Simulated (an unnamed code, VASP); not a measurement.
One calculation of GeCN2, two programs

File POSCAR:

```
GeCN2
1.0
    1.7937903697      1.0356453528      4.9219572124
   -1.7937903697      1.0356453528      4.9219572124
    0.0000000000     -2.0712907056      4.9219572124
Ge N C
1 2 1
Direct
    0.0000000000      0.0000000000      0.0000000000
    0.5839044000      0.5839044000      0.5839044000
    0.4160956000      0.4160956000      0.4160956000
    0.5000000000      0.5000000000      0.5000000000
```

The input INCAR.step1:

```
PREC = Accurate
ENCUT = 520
EDIFF = 1E-5
ISMEAR = 0
SIGMA = 0.01
LREAL = False
LASPH = True
NELM = 100
ALGO = Normal
ISIF = 2
LWAVE = True
NBANDS = 22
GGA = PE
KPAR = 4
```

File INCAR.step2:

```
PREC = Accurate
ENCUT = 520
EDIFF = 1E-6
ISMEAR = 0
SIGMA = 0.01
LREAL = False
LASPH = True
NELM = 100
ALGO = Normal
ISIF = 2
LWAVE = False
LCHARG = True
GGA = PE
LHFCALC = True
HFSCREEN = 0.2079
PRECFOCK = Normal
LVHAR = True
NBANDS = 22
ISTART = 1
KPAR = 4
```

Contents of KPOINTS:

```
regular mesh
0
Gamma
  6 6 6
```

The input input:

```
crystal:
  lattice:
    - [1.7937903697, 1.0356453528, 4.9219572124]
    - [-1.7937903697, 1.0356453528, 4.9219572124]
    - [0.0, -2.0712907056, 4.9219572124]
  atoms:
    - { symbol: Ge, position: [0.0, 0.0, 0.0] }
    - { symbol: "N", position: [0.5839044, 0.5839044, 0.5839044] }
    - { symbol: "N", position: [0.4160956, 0.4160956, 0.4160956] }
    - { symbol: C, position: [0.5, 0.5, 0.5] }
kpoints:
  mp_grid: { grid: [6, 6, 6] }
  band_path:
    path:
      - [0.0, 0.0, 0.0]
      - [0.5, 0.5, 0.5]
      - [0.8038174901, 0.1961825099, 0.5]
      - [0.5, -0.1961825099, 0.1961825099]
      - [0.5, 0.0, 0.0]
      - [0.3480912549, -0.3480912549, 0.0]
      - [0.6519087451, 0.0, 0.3480912549]
      - [0.5, 0.0, 0.5]
      - [0.174479, -0.481771, -0.481771]
      - [0.560763498, 0.439236502, 0.5]
    npoints: 1
hamiltonian:
  xc: hse06
scf:
  occupations: { method: fixed }
  n_extra_bands: 5
output:
  forces: true
  stress: true
  eigenvalues: true
```

Alike in both runs: functional HSE06; k mesh 6 × 6 × 6; no spin polarisation.

```csv
,VASP,unnamed code
version,VASP 6.6.1,unnamed code
potentials or method,"VASP PAW PBE potentials, release 64 (Ge_d, N, C)",unnamed-code PAW
plane-wave cutoff (eV),520,420
occupations,"gaussian, width 0.01 eV",fixed
valence electrons in the cell,28,28
task,single point,band structure
```

VASP gave:

- gap on the k mesh at the Fermi level (eV): 1.68
- least direct gap on the mesh (eV): 2.77
- pressure (GPa): -3.0
- traceless stress, the component that is largest in VASP (GPa): -4.48
- rms of the force components (eV/Å): 0.320

Task: What did the unnamed code give for the same quantities?

Result: gap on the k mesh at the Fermi level (eV): 1.68; least direct gap on the mesh (eV): 2.77; pressure (GPa): -3.4; traceless stress, the component that is largest in VASP (GPa): -5.41; rms of the force components (eV/Å): 0.393.

Atom by atom the forces differ by 0.073 eV/Å (rms over components).

Run times:

|  | VASP | unnamed code |
| --- | --- | --- |
| wall time | not given | 52 s |
| run on | 4 cores (one MPI rank each) | 2 threads |
| processor | Intel Xeon 6975P-C (Granite Rapids) | AMD EPYC 7R13 (Zen 3) |
| GPUs | none | 1 NVIDIA H100 GPU |
| launch command | `mpirun -np 4 vasp_std > vasp.out` | not recorded |

Each run was timed once on a shared host, so it is rough. A time includes anything else that the run computed. The unnamed code was a development build. These times show the scale of the cost.
